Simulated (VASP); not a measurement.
Wanted: the native input for a VASP 6.6.1 run.

```
Task                   : single point
Functional             : PBE
Potentials or basis    : VASP PAW PBE potentials, release 64 (N)
Cutoff                 : 520 eV
k mesh                 : 13 × 13 × 13
Occupations            : fermi-dirac, width 0.08 eV
Spin                   : no spin polarisation
Dipole correction      : no
Further INCAR settings : ALGO = Normal; EDIFF = 1e-06; NBANDS = 12
```

The structure of N lies in POSCAR:

```
N
1.0
    0.0000000000      2.0744868012      2.0744868012
    2.0744868012      0.0000000000      2.0744868012
    2.0744868012      2.0744868012      0.0000000000
N
2
Direct
    0.0000000000      0.0000000000      0.0000000000
    0.2500000000      0.2500000000      0.2500000000
```

These files were run (other wordings do the same):

INCAR

```
SYSTEM = N
PREC = Accurate ; ENCUT = 520
EDIFF = 1E-6 ; ISMEAR = -1
SIGMA = 0.08 ; LREAL = .FALSE.
LASPH = .TRUE. ; NELM = 60
ALGO = Normal ; ISIF = 2
LWAVE = .FALSE. ; LCHARG = .FALSE.
GGA = PE ; NBANDS = 12
```

KPOINTS

```
regular mesh
0
G
  13 13 13
  0 0 0
```

Potentials or basis: VASP PAW PBE potentials, release 64 (N).

Launch:

```console
$ cat potpaw_PBE.64/N/POTCAR > POTCAR
$ mpirun -np 1 vasp_std > vasp.out
```

It gave:

The pressure is 4.1 GPa and the band gap on the k mesh is zero (bands 5 and 6 overlap by 1.38 eV).

Caveat: the cell stands under pressure.

It took 13 s on 1 thread of Intel(R) Xeon(R) Platinum 8375C CPU @ 2.90GHz (Ice Lake) (shared host), peak memory 0.13 GiB.
